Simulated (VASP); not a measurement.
## Lu: single point with r2SCAN

Crystal: Lu.

```
CELL_PARAMETERS angstrom
3.04228 0.00000 0.00000
0.00000 3.04228 0.00000
0.00000 0.00000 3.04228
ATOMIC_POSITIONS crystal
Lu 0.00000 0.00000 0.00000
```

This isn't the form of Lu at room conditions, which is hcp.

```json
{"Program": "VASP 6.6.1", "Task": "single point", "Functional": "r2SCAN", "Potentials or basis": "VASP PAW PBE potentials, release 64 (Lu)", "Cutoff": "520 eV", "k mesh": "11 × 11 × 11", "Occupations": "fermi-dirac, width 0.1 eV", "Spin": "no spin polarisation", "Dipole correction": "no", "Further INCAR settings": "ALGO = Normal; EDIFF = 1e-07; NBANDS = 18"}
```

```yaml
Pressure: 4.8 GPa
Band_gap_on_the_k_mesh: zero (an odd number of electrons rules out a gap without spin polarisation)
```

Levels at points of the mesh, in eV from the Fermi level:
| k point | band 8 | band 9 | band 10 | band 11 | band 12 | band 13 | band 14 | band 15 | band 16 | band 17 |
| --- | --- | --- | --- | --- | --- | --- | --- | --- | --- | --- |
| (0.00, 0.00, 0.00) | -5.55 | -5.51 | -5.51 | -5.51 | -5.47 | -0.57 | -0.57 | 7.21 | 7.21 | 7.21 |

Wall time 2.9 min on 1 thread of Intel Xeon 8259CL (shared host), peak memory 0.17 GiB.

Caveat: the cell stands under pressure; the PAW data sets were made with another functional, which shifts forces and pressure a little; spin-orbit coupling is left out, which moves the levels of the heavy elements.
